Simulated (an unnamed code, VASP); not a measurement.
**Si72O in VASP and in the unnamed code**

```
Si O
1.0
     5.77692  -10.00592    0.00000
   -11.55384    0.00000    0.00000
     0.00000    0.00000  -12.73005
Si O
72 1
Direct
  0.44425 0.55575 0.46811
  0.44344 0.55656 0.96865
  0.11149 0.55575 0.46811
  0.11312 0.55656 0.96865
  0.77731 0.55462 0.46833
  0.77758 0.55516 0.96864
  0.44538 0.22269 0.46833
  0.44484 0.22242 0.96864
  0.11157 0.22313 0.46834
  0.10588 0.21176 0.96571
  0.77731 0.22269 0.46833
  0.77758 0.22242 0.96864
  0.44425 0.88851 0.46811
  0.44344 0.88688 0.96865
  0.11157 0.88843 0.46834
  0.10588 0.89412 0.96571
  0.77687 0.88843 0.46834
  0.78824 0.89412 0.96571
  0.55534 0.44466 0.21781
  0.55495 0.44505 0.71933
  0.22258 0.44517 0.21701
  0.21953 0.43905 0.71982
  0.88932 0.44466 0.21781
  0.89010 0.44505 0.71933
  0.55534 0.11068 0.21781
  0.55495 0.10990 0.71933
  0.22314 0.11157 0.21930
  0.22384 0.11192 0.71706
  0.88843 0.11157 0.21930
  0.88808 0.11192 0.71706
  0.55483 0.77742 0.21701
  0.56095 0.78047 0.71982
  0.22258 0.77742 0.21701
  0.21953 0.78047 0.71982
  0.88843 0.77686 0.21930
  0.88808 0.77616 0.71706
  0.44425 0.55575 0.28189
  0.44344 0.55656 0.78135
  0.11149 0.55575 0.28189
  0.11312 0.55656 0.78135
  0.77731 0.55462 0.28167
  0.77758 0.55516 0.78136
  0.44538 0.22269 0.28167
  0.44484 0.22242 0.78136
  0.11157 0.22313 0.28166
  0.10588 0.21176 0.78429
  0.77731 0.22269 0.28167
  0.77758 0.22242 0.78136
  0.44425 0.88851 0.28189
  0.44344 0.88688 0.78135
  0.11157 0.88843 0.28166
  0.10588 0.89412 0.78429
  0.77687 0.88843 0.28166
  0.78824 0.89412 0.78429
  0.55495 0.44505 0.03067
  0.55534 0.44466 0.53219
  0.21953 0.43905 0.03018
  0.22258 0.44517 0.53299
  0.89010 0.44505 0.03067
  0.88932 0.44466 0.53219
  0.55495 0.10990 0.03067
  0.55534 0.11068 0.53219
  0.22384 0.11192 0.03294
  0.22314 0.11157 0.53070
  0.88808 0.11192 0.03294
  0.88843 0.11157 0.53070
  0.56095 0.78047 0.03018
  0.55483 0.77742 0.53299
  0.21953 0.78047 0.03018
  0.22258 0.77742 0.53299
  0.88808 0.77616 0.03294
  0.88843 0.77686 0.53070
  0.00000 0.00000 0.87500
```

Alike in both runs: functional PBE; k mesh 1 × 1 × 1; occupations gaussian, width 0.02 eV; no spin polarisation.

The unnamed code relaxed the structure, and its values are those at the end. VASP's run is a single point on that final structure, the one shown.

|  | VASP | unnamed code |
| --- | --- | --- |
| version | VASP 6.6.1 | unnamed code |
| potentials or method | VASP PAW PBE potentials, release 64 (Si, O) | scalar-relativistic, plane waves, PAW |
| plane-wave cutoff (eV) | 520 | 420 |
| valence electrons in the cell | 294 | 294 |

```csv
,VASP,unnamed code,unnamed code less VASP
rms of the force components (eV/Å),0.003,0.002,-0.0010
```

The functional is the same, so the differences come from potentials, cutoffs and numerics.

Time and hardware:

|  | VASP | unnamed code |
| --- | --- | --- |
| wall time | not given | 15 s |
| run on | 1 core | 4 threads |
| processor | Intel Xeon 6975P-C (Granite Rapids) | Intel Xeon 6975P-C (Granite Rapids) |
| launch command | `mpirun -np 1 vasp_gam > vasp.out` | `dft run input.yaml --threads 4 --pin off --max-ram 10240MiB --backend cpu --events-out ev --progress --plain --runs-dir out` |

Each time is that of a single run on a host shared with other jobs, which can slow it. The unnamed code's time covers its whole relaxation, of 4 steps. The unnamed code was a development build.
